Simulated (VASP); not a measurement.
Here is a VASP 6.6.1 calculation.

INCAR

```
ALGO = Normal
DIPOL = 0.5 0.5 0.360
EDIFF = 1E-6
ENCUT = 520
GGA = PE
GGA_COMPAT = False
IDIPOL = 3
ISIF = 2
ISMEAR = -5
IVDW = 12
LASPH = True
LCHARG = False
LDIPOL = True
LREAL = False
LWAVE = False
NBANDS = 16
NELM = 120
NELMDL = -8
PREC = Accurate
SIGMA = 0.1
```

The input KPOINTS:

```
k-points
0
Gamma
  15 15 1
```

The input POSCAR:

```
C
1.0
    2.4657005714      0.0000000000      0.0000000000
   -1.2328502857      2.1353593330      0.0000000000
    0.0000000000      0.0000000000     17.5000000000
C
4
Direct
    0.3333333333      0.6666666667      0.2571428571
    0.6666666667      0.3333333333      0.2571428571
    0.3333333333      1.1666666667      0.4634285714
    0.0000000000      1.5000000000      0.4634285714
```

Potentials or basis: VASP PAW PBE potentials, release 64 (C).

Run with:

```console
$ cat potpaw_PBE.64/C/POTCAR > POTCAR
$ mpirun -np 1 vasp_std > vasp.out
```

Question: Estimate the largest force.

Answer: 0.017 eV/Å.

Question: Estimate the dispersion energy per atom.

Answer: -0.114 eV.

Forces in eV/Å, atoms in the order of the input:
```
C    0.004  0.002  0.013
C    0.004  0.003  0.016
C   -0.004 -0.002 -0.013
C   -0.004 -0.003 -0.016
```

Run time: the PBE+D3(BJ) single point behind this (4 atoms in its input) needed 3.2 min of wall time on one MPI rank of Intel Xeon 8481C. The host was shared with other jobs, which can slow a run.
